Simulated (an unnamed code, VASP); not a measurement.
**Two plane-wave programs on Na2IrAuF6**

```
Na Ir Au F
1.0
     0.00000    4.42923    4.42923
     4.42923    0.00000    4.42923
     4.42923    4.42923    0.00000
Na Ir Au F
2 1 1 6
Cartesian
  2.2146 2.2146 2.2146
  6.6439 6.6439 6.6439
  0.0000 0.0000 0.0000
  4.4292 4.4292 4.4292
  4.4292 4.4292 1.7237
  7.1348 4.4292 4.4292
  4.4292 4.4292 7.1348
  4.4292 1.7237 4.4292
  4.4292 7.1348 4.4292
  1.7237 4.4292 4.4292
```

Alike in both runs: task single point; functional LDA; k mesh 8 × 8 × 8; occupations gaussian, width 0.05 eV; no spin polarisation.

```csv
,VASP,unnamed code
version,VASP 6.6.1,unnamed code
potentials or method,"VASP PAW LDA potentials, release 64 (Na_pv, Ir, Au, F)","scalar-relativistic, plane waves, PAW"
plane-wave cutoff (eV),600,420
valence electrons in the cell,76,96
```

The unnamed code gave:

* gap on the k mesh at the Fermi level (eV): none
* pressure (GPa): 25.6
* rms of the force components (eV/Å): 3.734

Task: What did VASP give for the same quantities?

Result: gap on the k mesh at the Fermi level (eV): none; pressure (GPa): 27.4; rms of the force components (eV/Å): 4.062.

LDA's correlation is that of Perdew and Zunger in VASP and of Perdew and Wang (1992) in the unnamed code. Atom by atom the forces differ by 0.329 eV/Å (rms over components). A gap of «none» marks a metal or a gap that the smearing closes. VASP's potentials hold 76 valence electrons a cell and the unnamed code's 96, so a difference there can come from the potentials and not from the codes.

Neither program's run includes spin-orbit coupling.

Time and hardware:

- unnamed code: 18 s of wall time on 2 threads of an Arm Neoverse N1, started by `dft run input.yaml --threads 2 --pin off --max-ram 3584MiB --backend cpu --events-out ev --progress --plain --runs-dir out`.

Each time is that of a single run on a host shared with other jobs, which can slow it. A time includes anything else that the run computed. The unnamed code was a development build.
